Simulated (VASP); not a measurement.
Here is a VASP 6.6.1 calculation.

POSCAR

```
Ba
1.0
    0.0000000000      3.2326700000      3.2326700000
    3.2326700000      0.0000000000      3.2326700000
    3.2326700000      3.2326700000      0.0000000000
Ba
1
Direct
    0.0000000000      0.0000000000      0.0000000000
```

The input INCAR.step1:

```
PREC = Accurate ; ENCUT = 520
ISMEAR = -1 ; SIGMA = 0.05
LREAL = F ; LASPH = T
NELM = 60 ; NBANDS = 11
GGA = PE ; ALGO = Normal
EDIFF = 1E-4 ; LWAVE = T
LCHARG = F
```

Contents of INCAR.step2:

```
PREC = Accurate ; ENCUT = 520
EDIFF = 1E-6 ; ISMEAR = -1
SIGMA = 0.05 ; LREAL = F
LASPH = T ; NELM = 60
ALGO = Normal ; ISIF = 2
LWAVE = F ; LCHARG = F
METAGGA = R2SCAN ; LMIXTAU = T
NBANDS = 11 ; ISTART = 1
```

File KPOINTS:

```
regular mesh
0
Gamma
  9 9 9
```

Potentials or basis: VASP PAW PBE potentials, release 64 (Ba_sv).

Launch:

```sh
$ cat potpaw_PBE.64/Ba_sv/POTCAR > POTCAR
$ cp INCAR.step1 INCAR
$ mpirun -np 1 vasp_std > vasp.out
$ cp INCAR.step2 INCAR
$ mpirun -np 1 vasp_std > vasp.out
```

Predict the band gap on the k mesh.

zero (bands 5 and 6 overlap by 0.10 eV).

What does it give for the pressure?

-0.1 GPa.

Caveat: the PAW data sets were made with another functional, which shifts forces and pressure a little; spin-orbit coupling is left out, which moves the levels of the heavy elements.

Timing: the r2SCAN single point behind this took 73 s (wall time) on one MPI rank of Intel Xeon Platinum 8488C (Sapphire Rapids). The host was shared, so the time is rough.
